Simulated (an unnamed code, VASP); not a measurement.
# MoSe: VASP beside the unnamed code

INCAR

```
SYSTEM = MoSe
ALGO = Normal ; EDIFF = 1E-6
ENCUT = 520 ; GGA = PE
ISIF = 2 ; ISMEAR = 0
ISPIN = 2 ; LASPH = .TRUE.
LCHARG = .FALSE. ; LDAU = .TRUE.
LDAUJ = 0 0 ; LDAUL = 2 -1
LDAUPRINT = 1 ; LDAUTYPE = 2
LDAUU = 4.38 0 ; LMAXMIX = 4
LORBIT = 11 ; LREAL = .FALSE.
LWAVE = .FALSE. ; MAGMOM = 2 0
NBANDS = 21 ; NELM = 150
PREC = Accurate ; SIGMA = 0.1
```

File KPOINTS:

```
k-points
0
G
  12 12 12
  0 0 0
```

POSCAR

```
MoSe
1.0
    0.0000000000      3.1645542543      3.1645542543
    3.1645542543      0.0000000000      3.1645542543
    3.1645542543      3.1645542543      0.0000000000
Mo Se
1 1
Direct
    0.0000000000      0.0000000000      0.0000000000
    0.2500000000      0.2500000000      0.2500000000
```

Input for the unnamed code:

```yaml
crystal:
  lattice:
    - [0.0, 3.1645545365, 3.1645545365]
    - [3.1645545365, 0.0, 3.1645545365]
    - [3.1645545365, 3.1645545365, 0.0]
  atoms:
    - { symbol: Mo, position: [0.0, 0.0, 0.0], spin: 2.0 }
    - { symbol: Se, position: [0.25, 0.25, 0.25] }
basis:
  ecutwfc: 420
kpoints:
  mp_grid: { grid: [12, 12, 12] }
hamiltonian:
  xc: pbe
  hubbard: { sites: [{ species: Mo, l: d, u_eff: 4.38 }] }
scf:
  occupations: { method: gaussian, width: 0.1 }
output:
  forces: true
  stress: true
  eigenvalues: true
  populations: true
magnetization:
  spin_polarized: true
```

Alike in both runs: task single point; functional PBE; k mesh 12 × 12 × 12; occupations gaussian, width 0.1 eV; collinear spin; Hubbard terms Mo d U = 4.38 eV.

|  | VASP | unnamed code |
| --- | --- | --- |
| version | VASP 6.6.1 | unnamed code |
| potentials or method | VASP PAW PBE potentials, release 64 (Mo_sv, Se) | scalar-relativistic, plane waves, PAW |
| plane-wave cutoff (eV) | 520 | 420 |
| valence electrons in the cell | 20 | 30 |

The unnamed code gave:

* gap on the k mesh at the Fermi level (eV): none
* pressure (GPa): -1.7
* net moment per atom (μB): 2.00
* size of the moment on the site where the two differ most (μB): 3.26

**Question.** Which values does VASP return?

**Answer.** gap on the k mesh at the Fermi level (eV): none; pressure (GPa): -2.5; net moment per atom (μB): 2.00; size of the moment on the site where the two differ most (μB): 3.64.

Site moments also hang on the region over which each program counts them. The programs project onto different local orbitals, so the same U acts differently, and such runs can settle in different states. A gap of «none» marks a metal or a gap that the smearing closes. VASP's potentials hold 20 valence electrons a cell and the unnamed code's 30, so a difference there can come from the potentials and not from the codes. The unnamed code's warnings: filled band counts differ across k points.

Cost of the runs:

|  | VASP | unnamed code |
| --- | --- | --- |
| wall time | not given | 17 s |
| run on | 1 core | 1 thread |
| processor | AMD EPYC 9R14 (Zen 4) | Intel Xeon Platinum 8375C (Ice Lake) |
| launch command | `mpirun -np 1 vasp_std > vasp.out` | `dft run input.yaml --threads 1 --pin off --max-ram 2560MiB --backend cpu --events-out ev --progress --plain --runs-dir out` |

Each time is that of a single run on a shared host, so it is rough. A run may also have computed things that aren't shown. The unnamed code was a development build.
